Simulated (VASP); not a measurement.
# ZnS (F-43m) in VASP: single point with PBE0

Aim: the single point of ZnS with PBE0.

Everything below comes from runs of VASP 6.6.1. Logs are shortened: lines on timing, memory, paths and dates and some standing lists are left out, and cuts for length are marked.

### Step 1. The cell of the first run

Symmetry: F-43m, No. 216, cubic system. The conventional cell has a = 5.444 Å, b = 5.444 Å, c = 5.444 Å, α = 90.00°, β = 90.00°, γ = 90.00°. Zn (site symmetry -43m) has 4 S at 2.36 Å within 3.1 Å. S (site symmetry -43m) has 4 Zn at 2.36 Å within 3.1 Å.

### Step 2. Single point, PBE0

POSCAR

```
ZnS
1.0
    0.0000000000      2.7217981132      2.7217981132
    2.7217981132      0.0000000000      2.7217981132
    2.7217981132      2.7217981132      0.0000000000
Zn S
1 1
Direct
    0.2500000000      0.2500000000      0.2500000000
    0.0000000000      0.0000000000      0.0000000000
```

INCAR.step1

```
SYSTEM = ZnS
PREC = Accurate
ENCUT = 400
EDIFF = 1E-5
ISMEAR = 0
SIGMA = 0.01
LREAL = .FALSE.
LASPH = .TRUE.
NELM = 120
ALGO = Normal
ISIF = 2
LWAVE = .TRUE.
LCHARG = .FALSE.
NBANDS = 16
GGA = PE
GGA_COMPAT = .FALSE.
```

INCAR.step2

```
SYSTEM = ZnS
PREC = Accurate
ENCUT = 400
EDIFF = 1E-6
ISMEAR = 0
SIGMA = 0.01
LREAL = .FALSE.
LASPH = .TRUE.
NELM = 120
ALGO = Normal
ISIF = 2
LWAVE = .FALSE.
LCHARG = .FALSE.
GGA = PE
LHFCALC = .TRUE.
AEXX = 0.25
PRECFOCK = Normal
NBANDS = 16
ISTART = 1
GGA_COMPAT = .FALSE.
```

KPOINTS

```
regular mesh
0
G
  6 6 6
  0 0 0
```

Potentials or basis: VASP PAW PBE potentials, release 64 (Zn, S).

The run is started by

```
> cat potpaw_PBE.64/Zn/POTCAR potpaw_PBE.64/S/POTCAR > POTCAR
> cp INCAR.step1 INCAR
> mpirun -np 1 vasp_std > vasp.out
> cp INCAR.step2 INCAR
> mpirun -np 1 vasp_std > vasp.out
```

OUTCAR:

```text
SYSTEM = ZnS
   PREC = Accurate
   ENCUT = 400
   EDIFF = 1E-6
   ISMEAR = 0
   LREAL = .FALSE.
   LASPH = .TRUE.
   NELM = 120
   ISIF = 2
   GGA = PE
   LHFCALC = .TRUE.
   AEXX = 0.25
   PRECFOCK = Normal
   ISTART = 1

 ion  position               nearest neighbor table
   1  0.250  0.250  0.250-   2 2.36   2 2.36   2 2.36   2 2.36
   2  0.000  0.000  0.000-   1 2.36   1 2.36   1 2.36   1 2.36

  LATTYP: Found a face centered cubic cell.
 ALAT       =     5.4435962264

  Lattice vectors:

 A1 = (   0.0000000000,   2.7217981132,   2.7217981132)
 A2 = (   2.7217981132,   0.0000000000,   2.7217981132)
 A3 = (   2.7217981132,   2.7217981132,   0.0000000000)

Analysis of symmetry for initial positions (statically):
=====================================================================
 Subroutine PRICEL returns:
 Original cell was already a primitive cell.

 Routine SETGRP: Setting up the symmetry group for a
 face centered cubic supercell.

 Subroutine GETGRP returns: Found 24 space group operations
 (whereof 24 operations were pure point group operations)
 out of a pool of 48 trial point group operations.

The static configuration has the point symmetry T_d .

Analysis of symmetry for dynamics (positions and initial velocities):
=====================================================================
 Subroutine PRICEL returns:
 Original cell was already a primitive cell.

 Routine SETGRP: Setting up the symmetry group for a
 face centered cubic supercell.

 Subroutine GETGRP returns: Found 24 space group operations
 (whereof 24 operations were pure point group operations)
 out of a pool of 48 trial point group operations.

The dynamic configuration has the point symmetry T_d .

 Subroutine INISYM returns: Found 24 space group operations
 (whereof 24 operations are pure point group operations),
 and found     1 'primitive' translations

----------------------------------------------------------------------------------------

                                     Primitive cell

  volume of cell :      40.3272

  direct lattice vectors                    reciprocal lattice vectors
     0.000000000  2.721798113  2.721798113    -0.183702089  0.183702089  0.183702089
     2.721798113  0.000000000  2.721798113     0.183702089 -0.183702089  0.183702089
     2.721798113  2.721798113  0.000000000     0.183702089  0.183702089 -0.183702089
[... 81 lines left out ...]
   ISIF   =      2    stress and relaxation
   ISYM   =      3    0-nonsym 1-usesym 2-fastsym
   POTIM  = 0.5000    time-step for ionic-motion
   TEBEG  =    0.0;   TEEND  =   0.0 temperature during run
   PSTRESS=    0.0 pullay stress
   NELECT =      18.0000    total number of electrons
   NUPDOWN=      -1.0000    fix difference up-down
   EMIN   =  10.00;   EMAX   =-10.00  energy-range for DOS
   EFERMI =   0.00;   METHOD = LEGACY
   ISMEAR =     0;   SIGMA  =   0.01  broadening in eV -4-tet -1-fermi 0-gaus
   EFERMI_NEDOS =   21; number of points for ismear=-14 and -15
   IALGO  =     38    algorithm
   IMIX   =      1    mixing-type and parameters
     AMIX     =   0.40;   BMIX     =  1.00
     AMIX_MAG =   1.60;   BMIX_MAG =  1.00
  volume/ion in A,a.u.               =      20.16       136.07
  Fermi-wavevector in a.u.,A,eV,Ry     =   1.251122  2.364278 21.297294  1.565307
  Thomas-Fermi vector in A             =   2.385085
   LORBIT       =      0    0 simple, 1 ext, 2 COOP (PROOUT), +10 PAW based schemes
   GGA     = PE    functional components
   LHFCALC =     T    Hartree Fock is set to
   PRECFOCK=normal    Normal, Fast or Accurate (Low or Medium for compatibility)
   ENCUT4O =  -1.0   cutoff for four orbital integrals eV
   NKREDX  =     1    reduce k-point grid by
   NKREDY  =     1    reduce k-point grid by
   NKREDZ  =     1    reduce k-point grid by
   AEXX    =    0.2500 exact exchange contribution
   HFSCREEN=    0.0000 screening length (either q_TF or 0.3 A-1)
   HFSCREENC=   0.0000 screening length for correlation (either q_TF or 0.3 A-1)
   ENCUTFOCK=  -1.0 apply spherical cutoff to Coloumb kernel
   IVDW    =     0    specifies the selected vdW correction
   LEPSILON=     F    determine dielectric tensor
   LRPA    =     F    only Hartree local field effects (RPA)
 non-spin polarized calculation
 Gauss-broadening in eV      SIGMA  =   0.01
  energy-cutoff  :      400.00
  volume of cell :       40.33
 maximum number of plane-waves:       754
 NGX is ok and might be reduce to    28

 number of electron      17.9999988 magnetization

 Free energy of the ion-electron system (eV)
  ---------------------------------------------------
  ext. energy  EPLUGINS =         0.00000000
  ---------------------------------------------------
  free energy    TOTEN  =        -8.93466347 eV

  energy without entropy =       -8.93466347  energy(sigma->0) =       -8.93466347

 E-fermi :   0.8843     XC(G=0):  -7.5139

 val. band max:        0.8116267699   @ k =   0.0000   0.0000   0.0000
 cond. band min:       4.7138251686   @ k =   0.0000   0.0000   0.0000
 fundamental gap:      3.9021983987
 Fermi energy:         0.8842657980

 k-point     1 :       0.0000    0.0000    0.0000
  band No.  band energies     occupation
      1     -13.4193      2.00000
      2      -7.0121      2.00000
      3      -7.0121      2.00000
      4      -7.0121      2.00000
      5      -6.5902      2.00000
      6      -6.5902      2.00000
[... 281 lines left out ...]
      3      -6.7729      2.00000
      4      -6.6747      2.00000
      5      -6.5673      2.00000
      6      -6.2083      2.00000
[... 8 lines left out ...]
     15      17.0918      0.00000
     16      17.8350      0.00000

------------------------ aborting loop because EDIFF is reached ----------------------------------------

  FORCE on cell =-STRESS in cart. coord.  units (eV):
  Direction    XX          YY          ZZ          XY          YZ          ZX
  --------------------------------------------------------------------------------------
  -------------------------------------------------------------------------------------
  Total       -0.3256661     -0.3256661     -0.3256661     -0.0000000      0.0000000     -0.0000000
  in kB      -12.9385462    -12.9385462    -12.9385462     -0.0000000      0.0000000     -0.0000000
  external PRESSURE =     -12.9385462 kB  Pullay stress =       0.0000000 kB

 VOLUME and BASIS-vectors are now :
 -----------------------------------------------------------------------------
  energy-cutoff  :      400.00
  volume of cell :       40.33
      direct lattice vectors                 reciprocal lattice vectors
     0.000000000  2.721798113  2.721798113    -0.183702089  0.183702089  0.183702089
     2.721798113  0.000000000  2.721798113     0.183702089 -0.183702089  0.183702089
     2.721798113  2.721798113  0.000000000     0.183702089  0.183702089 -0.183702089

 POSITION                                       TOTAL-FORCE (eV/Angst)
 -----------------------------------------------------------------------------------
      1.36090      1.36090      1.36090        -0.000000     -0.000000      0.000000
      0.00000      0.00000      0.00000         0.000000      0.000000     -0.000000
 -----------------------------------------------------------------------------------
    total drift:                               -0.000111     -0.000069     -0.000055

  FREE ENERGIE OF THE ION-ELECTRON SYSTEM (eV)
  ---------------------------------------------------
  free  energy   TOTEN  =        -8.9346634682 eV

  energy  without entropy=       -8.9346634682  energy(sigma->0) =       -8.93466347
```

It took 59 min on 1 thread of Intel Xeon 8259CL, shared host; peak memory 0.17 GiB.

Results:

```
Free energy            : -8.9347 eV
Pressure               : -1.3 GPa
Band gap on the k mesh : 3.90 eV
```

Caveat: the PAW data sets were made with another functional, which shifts forces and pressure a little.
